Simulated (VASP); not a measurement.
# GaN (F-43m) in VASP: notebook, part 2 of 2

VASP 6.6.1.

## (5) Single point, PBE

This run uses another cell than the first one, of 11.77 Å³/atom.

INCAR

```
SYSTEM = GaN
PREC = Accurate
ENCUT = 600
EDIFF = 1E-6
ISMEAR = 0
SIGMA = 0.02
LREAL = .FALSE.
LASPH = .TRUE.
NELM = 120
ALGO = Normal
ISIF = 2
LWAVE = .FALSE.
LCHARG = .TRUE.
GGA = PE
LELF = .TRUE.
LVHAR = .TRUE.
NBANDS = 16
GGA_COMPAT = .FALSE.
```

KPOINTS

```
Automatic mesh
0
G
  10 10 10
  0 0 0
```

POSCAR

```
GaN
1.0
    0.0000000000      2.2744128135      2.2744128135
    2.2744128135      0.0000000000      2.2744128135
    2.2744128135      2.2744128135      0.0000000000
Ga N
1 1
Direct
    0.0000000000      0.0000000000      0.0000000000
    0.2500000000      0.2500000000      0.2500000000
```

Potentials or basis: VASP PAW PBE potentials, release 64 (Ga_d, N).

Launch:

```
cat potpaw_PBE.64/Ga_d/POTCAR potpaw_PBE.64/N/POTCAR > POTCAR
mpirun -np 1 vasp_std > vasp.out
```

OUTCAR:

```text
SYSTEM = GaN
   PREC = Accurate
   ENCUT = 600
   EDIFF = 1E-6
   ISMEAR = 0
   LREAL = .FALSE.
   LASPH = .TRUE.
   NELM = 120
   ISIF = 2
   GGA = PE

 ion  position               nearest neighbor table
   1  0.000  0.000  0.000-   2 1.97   2 1.97   2 1.97   2 1.97
   2  0.250  0.250  0.250-   1 1.97   1 1.97   1 1.97   1 1.97

  LATTYP: Found a face centered cubic cell.
 ALAT       =     4.5488256270

  Lattice vectors:

 A1 = (   0.0000000000,   2.2744128135,   2.2744128135)
 A2 = (   2.2744128135,   0.0000000000,   2.2744128135)
 A3 = (   2.2744128135,   2.2744128135,   0.0000000000)

Analysis of symmetry for initial positions (statically):
=====================================================================
 Subroutine PRICEL returns:
 Original cell was already a primitive cell.

 Routine SETGRP: Setting up the symmetry group for a
 face centered cubic supercell.

 Subroutine GETGRP returns: Found 24 space group operations
 (whereof 24 operations were pure point group operations)
 out of a pool of 48 trial point group operations.

The static configuration has the point symmetry T_d .

Analysis of symmetry for dynamics (positions and initial velocities):
[... 163 lines left out ...]
 cond. band min:       6.5300281306   @ k =   0.0000   0.0000   0.0000
 fundamental gap:      1.5455717174
 Fermi energy:         5.0744246184

 k-point     1 :       0.0000    0.0000    0.0000
  band No.  band energies     occupation
      1     -10.7171      2.00000
      2      -8.4384      2.00000
      3      -8.4384      2.00000
      4      -8.4384      2.00000
      5      -8.1458      2.00000
      6      -8.1458      2.00000
[... 433 lines left out ...]
      3      -8.2321      2.00000
      4      -8.2320      2.00000
      5      -8.0899      2.00000
      6      -7.1885      2.00000
[... 8 lines left out ...]
     15      26.8408      0.00000
     16      27.1113      0.00000

 [... further k-points ...]

------------------------ aborting loop because EDIFF is reached ----------------------------------------

  FORCE on cell =-STRESS in cart. coord.  units (eV):
  Direction    XX          YY          ZZ          XY          YZ          ZX
  --------------------------------------------------------------------------------------
  -------------------------------------------------------------------------------------
  Total       -0.0119069     -0.0119069     -0.0119069     -0.0000000     -0.0000000     -0.0000000
  in kB       -0.8107198     -0.8107198     -0.8107198     -0.0000000     -0.0000000     -0.0000000
  external PRESSURE =      -0.8107198 kB  Pullay stress =       0.0000000 kB

 VOLUME and BASIS-vectors are now :
 -----------------------------------------------------------------------------
  energy-cutoff  :      600.00
  volume of cell :       23.53
      direct lattice vectors                 reciprocal lattice vectors
     0.000000000  2.274412814  2.274412814    -0.219836961  0.219836961  0.219836961
     2.274412814  0.000000000  2.274412814     0.219836961 -0.219836961  0.219836961
     2.274412814  2.274412814  0.000000000     0.219836961  0.219836961 -0.219836961

 POSITION                                       TOTAL-FORCE (eV/Angst)
 -----------------------------------------------------------------------------------
      0.00000      0.00000      0.00000         0.000000     -0.000000     -0.000000
      1.13721      1.13721      1.13721        -0.000000      0.000000      0.000000
 -----------------------------------------------------------------------------------
    total drift:                                0.000000      0.000000      0.000000

  FREE ENERGIE OF THE ION-ELECTRON SYSTEM (eV)
  ---------------------------------------------------
  free  energy   TOTEN  =       -12.1550390325 eV

  energy  without entropy=      -12.1550390325  energy(sigma->0) =      -12.15503903
```

OSZICAR:

```text
N       E                     dE             d eps       ncg     rms          rms(c)
DAV:   1     0.910996782334E+02    0.91100E+02   -0.10115E+04  1648   0.217E+03
DAV:   2    -0.745451266591E+01   -0.98554E+02   -0.90898E+02  1736   0.361E+02
DAV:   3    -0.140332886891E+02   -0.65788E+01   -0.65487E+01  1760   0.771E+01
DAV:   4    -0.141114634439E+02   -0.78175E-01   -0.78163E-01  1896   0.921E+00
DAV:   5    -0.141126138322E+02   -0.11504E-02   -0.11504E-02  1808   0.982E-01    0.761E+00
DAV:   6    -0.121564023875E+02    0.19562E+01   -0.49455E+00  2288   0.393E+01    0.268E+00
DAV:   7    -0.121624320400E+02   -0.60297E-02   -0.31644E-01  1656   0.674E+00    0.174E+00
DAV:   8    -0.121590591454E+02    0.33729E-02   -0.63748E-02  1744   0.334E+00    0.801E-01
DAV:   9    -0.121547326321E+02    0.43265E-02   -0.14342E-02  2272   0.269E+00    0.214E-01
DAV:  10    -0.121551254469E+02   -0.39281E-03   -0.14551E-03  1736   0.530E-01    0.105E-01
DAV:  11    -0.121550331308E+02    0.92316E-04   -0.28183E-04  2224   0.277E-01    0.704E-03
DAV:  12    -0.121550391880E+02   -0.60571E-05   -0.30644E-05  1728   0.596E-02    0.876E-03
DAV:  13    -0.121550390325E+02    0.15548E-06   -0.10247E-06  1536   0.158E-02
   1 F= -.12155039E+02 E0= -.12155039E+02  d E =-.551125E-13
```

Wall time 15 s (1 thread of Intel Xeon 8481C, shared host); peak memory 0.17 GiB.

Results:

```
Free energy            : -12.1550 eV
Pressure               : -0.1 GPa
Band gap on the k mesh : 1.55 eV
```

## (6) The runs side by side

```tsv
task	cell	k mesh	smearing	gap on the mesh (eV)	pressure (GPa)
relaxation of cell and atoms	relaxed from a = 3.182 Å, angles 60.0°, 2 atoms	10 × 10 × 10	gaussian 0.02 eV	1.55	0.0
single point	a = 3.217 Å, angles 60.0°, 2 atoms	10 × 10 × 10	gaussian 0.02 eV	1.55	-0.1
single point	a = 3.182 Å, angles 60.0°, 2 atoms	8 × 8 × 8	gaussian 0.1 eV	1.75	5.8
```

Alike in all rows: level PBE; potentials or basis VASP PAW PBE potentials, release 64 (Ga_d, N); no spin polarisation; cutoff (eV) 600.

Caveats: the cell stands under pressure (at least some runs).

Total energies depend on the potentials used, so only differences within one code and one set of settings carry meaning.
